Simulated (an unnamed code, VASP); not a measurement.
**One calculation of SnTe3, two programs**

```
CELL_PARAMETERS angstrom
6.18361 0.00000 0.00000
0.00000 6.18361 0.00000
0.00000 0.00000 3.38002
ATOMIC_POSITIONS crystal
Sn 0.00000 0.00000 0.33228
Te 0.50000 0.00000 0.55718
Te 0.00000 0.50000 0.55718
Te 0.50000 0.50000 0.57194
```

Alike in both runs: task relaxation of cell and atoms; functional PBE; k mesh 6 × 6 × 10; occupations gaussian, width 0.1 eV; no spin polarisation.

|  | VASP | unnamed code |
| --- | --- | --- |
| version | VASP 6.6.1 | unnamed code |
| potentials or method | VASP PAW PBE potentials, release 64 (Sn_d, Te) | scalar-relativistic, plane waves, PAW |
| plane-wave cutoff (eV) | 600 | 420 |
| valence electrons in the cell | 32 | 62 |

```tsv
	VASP	unnamed code	unnamed code less VASP
gap on the k mesh at the Fermi level, each at its own relaxed structure (eV)	none	none	-
relaxed volume (Å³/atom)	32.24	32.28	+0.038
relaxed length of the cell vector where the two differ most in proportion (Å)	3.154	3.155	+0.0012
```

A gap of «none» marks a metal or a gap that the smearing closes. VASP's potentials hold 32 valence electrons a cell and the unnamed code's 62, so a difference there can come from the potentials and not from the codes.

Neither program's run includes spin-orbit coupling.

Run times:

|  | VASP | unnamed code |
| --- | --- | --- |
| wall time | not given | 169 s |
| run on | 1 core | 1 thread |
| processor | Intel Xeon 8259CL | Intel Xeon 6975P-C (Granite Rapids) |
| launch command | `mpirun -np 1 vasp_std > vasp.out` | `dft run input.yaml --threads 1 --pin off --max-ram 2560MiB --backend cpu --events-out ev --progress --plain --runs-dir out` |

Each run was timed once on a shared host, so it is rough. The unnamed code's time covers its whole relaxation, of 10 steps. The unnamed code was a development build. These times show the scale of the cost.
